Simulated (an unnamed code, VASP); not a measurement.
# Zr in VASP and in the unnamed code

Contents of INCAR:

```
PREC     = Accurate       # precision mode
ENCUT    = 520            # plane-wave cutoff, eV
EDIFF    = 1E-6           # SCF threshold, eV
ISMEAR   = -1             # smearing method
SIGMA    = 0.03           # smearing width, eV
LREAL    = F              # projectors in reciprocal space
LASPH    = T              # aspherical terms in the spheres
NELM     = 60             # most SCF steps
ALGO     = Normal         # electronic algorithm
ISIF     = 2              # what is computed and relaxed
LWAVE    = F              # write WAVECAR
LCHARG   = F              # write CHGCAR
NBANDS   = 12             # bands
```

File KPOINTS:

```
Automatic mesh
0
Gamma
  16 16 16
```

File POSCAR:

```
Zr
1.0
   -1.8462000000      1.8462000000      1.8100000000
    1.8462000000     -1.8462000000      1.8100000000
    1.8462000000      1.8462000000     -1.8100000000
Zr
1
Direct
    0.0000000000      0.0000000000      0.0000000000
```

Input for the unnamed code:

```yaml
crystal:
  lattice:
    - [-1.8462, 1.8462, 1.81]
    - [1.8462, -1.8462, 1.81]
    - [1.8462, 1.8462, -1.81]
  atoms:
    - { symbol: Zr, position: [0.0, 0.0, 0.0] }
kpoints:
  mp_grid: { grid: [16, 16, 16] }
  band_path:
    path:
      - [0.0, 0.0, 0.0]
      - [0.0, 0.0, 0.5]
      - [-0.5, 0.5, 0.5]
      - [0.0, 0.0, 0.0]
      - [0.4902921953, 0.4902921953, -0.4902921953]
      - [-0.4902921953, 0.5097078047, 0.4902921953]
      - [-0.5, 0.5, 0.5]
      - [0.0, 0.0, 0.5]
      - [0.25, 0.25, 0.25]
    npoints: 5
scf:
  occupations: { method: fermi_dirac, width: 0.03 }
hamiltonian:
  xc: lda
  pseudopotentials: { kind: all_electron, lapw: { basis_error: 0.0005 } }
output:
  forces: true
  stress: true
  eigenvalues: true
```

Change from the starting cell: equal xx and yy strain of +2 %.

Alike in both runs: task single point; functional LDA; k mesh 16 × 16 × 16; occupations fermi-dirac, width 0.03 eV; no spin polarisation.

|  | VASP | unnamed code |
| --- | --- | --- |
| version | VASP 6.6.1 | unnamed code |
| potentials or method | VASP PAW LDA potentials, release 64 (Zr_sv), cutoff 520 eV | all-electron LAPW, scalar-relativistic |

```tsv
	VASP	unnamed code	unnamed code less VASP
pressure (GPa)	-11.9	-12.0	-0.05
traceless stress, the component that is largest in VASP (GPa)	-0.36	-0.36	+0.001
```

LDA's correlation is that of Perdew and Zunger in VASP and of Perdew and Wang (1992) in the unnamed code. The unnamed code ran all-electron here, and VASP with PAW potentials.

Cost of the runs:

- unnamed code: 24 s of wall time on 1 thread of an Arm Neoverse V2, started by `dft run input.yaml --threads 1 --pin off --max-ram 3072MiB --backend cpu --events-out ev --progress --plain --runs-dir out`.

Each time is that of a single run on a shared host, so it is rough. A time includes anything else that the run computed. The unnamed code was a development build.
